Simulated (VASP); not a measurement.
Input of a VASP 6.6.1 run:

The input INCAR:

```
SYSTEM = Si16Ge
ALGO = Normal ; EDIFF = 1E-6
ENCUT = 410 ; GGA = PE
GGA_COMPAT = .False. ; ISIF = 2
ISMEAR = 0 ; LASPH = .True.
LCHARG = .False. ; LREAL = .False.
LWAVE = .False. ; NBANDS = 53
NELM = 120 ; PREC = Accurate
SIGMA = 0.02
```

KPOINTS

```
k-points
0
Gamma
  2 2 2
  0 0 0
```

The input POSCAR:

```
Si16Ge
1.0
    0.0000000000      5.4300000000      5.4300000000
    5.4300000000      0.0000000000      5.4300000000
    5.4300000000      5.4300000000      0.0000000000
Si Ge
16 1
Direct
   -0.0247384899      0.0696243094     -0.0247767956
    0.1296559853      0.1299399632      0.1296215470
    0.0091732965     -0.0134550645      0.5004583794
    0.1306300184      0.1304727440      0.6059802947
    0.0169989871      0.5042553407      0.0169619705
    0.1008996317      0.6929642726      0.1008578269
    0.0183414365      0.5052305709      0.4569874770
    0.1444587477      0.6147561694      0.6190679558
    0.5004930018     -0.0134532228      0.0091364641
    0.6060193370      0.1304690608      0.1305944751
    0.5012543278     -0.0144627993      0.5012189687
    0.6382222836      0.0823790055      0.6381858195
    0.4570288214      0.5052266114      0.0183028545
    0.6191058011      0.6147575506      0.1444186924
    0.5136680479      0.4554032228      0.5136295580
    0.6187089319      0.6140398711      0.6186720994
    0.8335384899      0.4942732965      0.8334974217
```

Potentials or basis: VASP PAW PBE potentials, release 64 (Si, Ge_d).

Launch:

```console
$ cat potpaw_PBE.64/Si/POTCAR potpaw_PBE.64/Ge_d/POTCAR > POTCAR
$ mpirun -np 1 vasp_std > vasp.out
```

(1) Estimate the largest force.

(2) Estimate the pressure.

## Answers

(1) 0.077 eV/Å.

(2) 5.6 GPa.

Caveat: the k points lie up to 0.50 Å⁻¹ apart.

Timing: the PBE single point behind this (17 atoms in its input) took 2.3 min on one MPI rank of Intel Xeon 8481C. The host was shared, so the time is rough.
